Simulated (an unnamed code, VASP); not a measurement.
# One calculation of Nb2IN3, two programs

```xyz
6
Lattice="3.4244 0.0000 0.0000 0.0000 3.4244 0.0000 0.0000 0.0000 8.1766" Properties=species:S:1:pos:R:3 pbc="T T T"
Nb    1.7122    1.7122    7.2872
Nb    0.0000    0.0000    1.4009
I     0.0000    0.0000    5.2887
N     1.7122    0.0000    0.0956
N     0.0000    1.7122    0.0956
N     1.7122    1.7122    2.1851
```

Change from the starting cell: species swapped into the Zr2As3S type (P4mm, No. 99).

Alike in both runs: functional PBE; k mesh 12 × 12 × 6; occupations gaussian, width 0.1 eV; no spin polarisation.

The unnamed code relaxed the structure, and its values are those at the end. VASP's run is a single point on that final structure, the one shown.

```csv
,VASP,unnamed code
version,VASP 6.6.1,unnamed code
potentials or method,"VASP PAW PBE potentials, release 64 (Nb_sv, I, N)","scalar-relativistic, plane waves, PAW"
plane-wave cutoff (eV),520,420
valence electrons in the cell,48,58
```

VASP gave:

```
gap on the k mesh at the Fermi level (eV) : none
pressure (GPa)                            : -0.2
rms of the force components (eV/Å)        : 0.008
```

Problem. Estimate the unnamed code's values.

Solution. gap on the k mesh at the Fermi level (eV): none; pressure (GPa): 0.0; rms of the force components (eV/Å): 0.001.

A gap of «none» marks a metal or a gap that the smearing closes. With one functional, cell and mesh, what is left measures potentials, basis and numerics. VASP's potentials hold 48 valence electrons a cell and the unnamed code's 58, so a difference there can come from the potentials and not from the codes.

Neither program's run includes spin-orbit coupling.

Run times:

|  | unnamed code | VASP |
| --- | --- | --- |
| wall time | 225 s | not given |
| run on | 1 thread | 1 core |
| processor | Arm Neoverse V1 | Intel Xeon 8259CL |
| launch command | `dft run input.yaml --threads 1 --pin off --max-ram 2560MiB --backend cpu --events-out ev --progress --plain --runs-dir out` | `mpirun -np 1 vasp_std > vasp.out` |

Each time is that of a single run on a shared host, so it is rough. The unnamed code's time covers its whole relaxation, of 4 steps. The unnamed code was a development build.
